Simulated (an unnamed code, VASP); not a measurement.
# KI in VASP and in the unnamed code

```
CELL_PARAMETERS angstrom
0.11767 3.66195 3.66195
3.66195 0.11767 3.66195
3.66195 3.66195 0.11767
ATOMIC_POSITIONS crystal
K 0.00000 0.00000 0.00000
I 0.50000 0.50000 0.50000
```

Change from the starting cell: shear_111 strain +5.0%.

Alike in both runs: task single point; functional HSE06; k mesh 4 × 4 × 4; no spin polarisation.

|  | VASP | unnamed code |
| --- | --- | --- |
| version | VASP 6.6.1 | unnamed code |
| potentials or method | VASP PAW PBE potentials, release 64 (K_sv, I) | plane waves, PAW |
| plane-wave cutoff (eV) | 520 | 420 |
| occupations | gaussian, width 0.01 eV | fixed |
| valence electrons in the cell | 16 | 26 |

|  | VASP | unnamed code | unnamed code less VASP |
| --- | --- | --- | --- |
| gap on the k mesh at the Fermi level (eV) | 4.76 | 4.77 | +0.009 |
| pressure (GPa) | -0.3 | -0.3 | 0.00 |
| traceless stress, the component that is largest in VASP (GPa) | -0.14 | -0.14 | -0.001 |

VASP's potentials hold 16 valence electrons a cell and the unnamed code's 26, so a difference there can come from the potentials and not from the codes. The unnamed code's warnings: stress exchange threshold loose, stress scf threshold loose.

Spin-orbit coupling is off throughout.

How long it took:

|  | VASP | unnamed code |
| --- | --- | --- |
| wall time | not given | 22 s |
| run on | 1 core | 4 threads |
| processor | AMD EPYC 7R43 (Zen 3) | not recorded |
| launch command | `mpirun -np 1 vasp_std > vasp.out` | `dft run input.yaml --threads 4 --pin off --max-ram 3686MiB --backend cpu --events-out ev --progress --plain --runs-dir out` |

Each run was timed once on a host shared with other jobs, which can slow it. A run may also have computed things that aren't shown. The unnamed code was a development build.
